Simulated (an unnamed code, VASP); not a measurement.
One calculation of ZnGeP2, two programs

The input INCAR:

```
SYSTEM = ZnGeP2
PREC     = Accurate       ! precision mode
ENCUT    = 500            ! plane-wave cutoff, eV
EDIFF    = 1E-6           ! SCF threshold, eV
ISMEAR   = 0              ! smearing method
SIGMA    = 0.01           ! smearing width, eV
LREAL    = .False.        ! projectors in reciprocal space
LASPH    = .True.         ! aspherical terms in the spheres
NELM     = 120            ! most SCF steps
ALGO     = Normal         ! electronic algorithm
ISIF     = 2              ! what is computed and relaxed
LWAVE    = .False.        ! write WAVECAR
LCHARG   = .False.        ! write CHGCAR
NBANDS   = 46             ! bands
GGA_COMPAT= .False.
```

KPOINTS

```
Automatic mesh
0
Gamma
  6 6 6
  0 0 0
```

The input POSCAR:

```
ZnGeP2
1.0
   -2.7233405848      2.7233405848      5.3655858440
    2.7233405848     -2.7233405848      5.3655858440
    2.7233405848      2.7233405848     -5.3655858440
Zn Ge P
2 2 4
Direct
    0.7500000000      0.2500000000      0.5000000000
    0.0000000000      0.0000000000      0.0000000000
    0.2500000000      0.7500000000      0.5000000000
    0.5000000000      0.5000000000      0.0000000000
    0.1292100357      0.6250000000      0.0042100357
    0.8750000000      0.8707899643      0.4957899643
    0.3750000000      0.3792100357      0.5042100357
    0.6207899643      0.1250000000      0.9957899643
```

Input for the unnamed code:

```yaml
crystal:
  lattice:
    - [-2.7233405848, 2.7233405848, 5.365585844]
    - [2.7233405848, -2.7233405848, 5.365585844]
    - [2.7233405848, 2.7233405848, -5.365585844]
  atoms:
    - { symbol: Zn, position: [0.75, 0.25, 0.5] }
    - { symbol: Zn, position: [0.0, 0.0, 0.0] }
    - { symbol: Ge, position: [0.25, 0.75, 0.5] }
    - { symbol: Ge, position: [0.5, 0.5, 0.0] }
    - { symbol: P, position: [0.1292100357, 0.625, 0.0042100357] }
    - { symbol: P, position: [0.875, 0.8707899643, 0.4957899643] }
    - { symbol: P, position: [0.375, 0.3792100357, 0.5042100357] }
    - { symbol: P, position: [0.6207899643, 0.125, 0.9957899643] }
kpoints:
  mp_grid: { grid: [6, 6, 6] }
  band_path:
    path:
      - [0.0, 0.0, 0.0]
      - [0.0, 0.0, 0.5]
      - [0.25, 0.25, 0.25]
      - [0.0, 0.5, 0.0]
      - [0.5, 0.5, -0.5]
      - [0.3144035238, 0.6855964762, -0.3144035238]
      - [-0.3144035238, 0.3144035238, 0.3144035238]
      - [-0.1288070476, 0.1288070476, 0.5]
      - [0.5, 0.5, -0.1288070476]
      - [0.432292, -0.4375, 0.4375]
    npoints: 1
hamiltonian:
  xc: lda
scf:
  occupations: { method: fixed }
  n_extra_bands: 6
output:
  forces: true
  stress: true
  eigenvalues: true
```

Alike in both runs: task single point; functional LDA; k mesh 6 × 6 × 6; no spin polarisation.

|  | VASP | unnamed code |
| --- | --- | --- |
| version | VASP 6.6.1 | unnamed code |
| potentials or method | VASP PAW LDA potentials, release 64 (Zn, Ge_d, P) | plane waves, PAW |
| plane-wave cutoff (eV) | 500 | 420 |
| occupations | gaussian, width 0.01 eV | fixed |
| valence electrons in the cell | 72 | 72 |

```tsv
	VASP	unnamed code	unnamed code less VASP
gap on the k mesh at the Fermi level (eV)	1.12	1.10	-0.020
pressure (GPa)	-2.8	-2.9	-0.11
traceless stress, the component that is largest in VASP (GPa)	0.06	0.07	+0.004
rms of the force components (eV/Å)	0.064	0.072	+0.0083
```

LDA's correlation is that of Perdew and Zunger in VASP and of Perdew and Wang (1992) in the unnamed code. Atom by atom the forces differ by 0.008 eV/Å (rms over components).

Time and hardware:

- unnamed code: 14 s of wall time on 2 threads of an AMD EPYC 7R13 (Zen 3), started by `dft run input.yaml --threads 2 --pin off --max-ram 29491MiB --backend cpu --events-out ev --progress --plain --runs-dir out`.

Each time is that of a single run on a shared host, so it is rough. A run may also have computed things that aren't shown. The unnamed code was a development build.
